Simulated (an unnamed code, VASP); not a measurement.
## One calculation of Au, two programs

```
Au
1.0
    -4.09100   -4.09100    0.00000
     0.00000   -4.09100    4.09100
    -4.09100    0.00000    4.09100
Au
8
Direct
  0.50000 0.00000 0.00000
  0.00000 0.00000 0.00000
  0.50000 0.50000 0.00000
  0.00000 0.50000 0.00000
  0.50000 0.00000 0.50000
  0.00000 0.00000 0.50000
  0.50000 0.50000 0.50000
  0.00000 0.50000 0.50000
```

Alike in both runs: task single point; functional PBE; k mesh 10 × 10 × 10; occupations gaussian, width 0.15 eV; no spin polarisation.

```csv
,VASP,unnamed code
version,VASP 6.6.1,unnamed code
potentials or method,"VASP PAW PBE potentials, release 64 (Au)","scalar-relativistic, plane waves, PAW"
plane-wave cutoff (eV),520,420
valence electrons in the cell,88,152
```

```tsv
	VASP	unnamed code	unnamed code less VASP
gap on the k mesh at the Fermi level (eV)	none	none	-
pressure (GPa)	7.5	7.9	+0.36
```

A gap of «none» marks a metal or a gap that the smearing closes. VASP's potentials hold 88 valence electrons a cell and the unnamed code's 152, so a difference there can come from the potentials and not from the codes.

Spin-orbit coupling is off throughout.

Cost of the runs:

|  | VASP | unnamed code |
| --- | --- | --- |
| wall time | not given | 11 s |
| run on | 1 core | 2 threads |
| processor | Intel Xeon Platinum 8259CL (Skylake/Cascade Lake) | Intel Xeon Platinum 8259CL (Skylake/Cascade Lake) |
| launch command | `mpirun -np 1 vasp_std > vasp.out` | `dft run input.yaml --threads 2 --pin off --max-ram 5120MiB --backend cpu --events-out ev --progress --plain --runs-dir out` |

Each time is that of a single run on a host shared with other jobs, which can slow it. A time includes anything else that the run computed. The unnamed code was a development build.
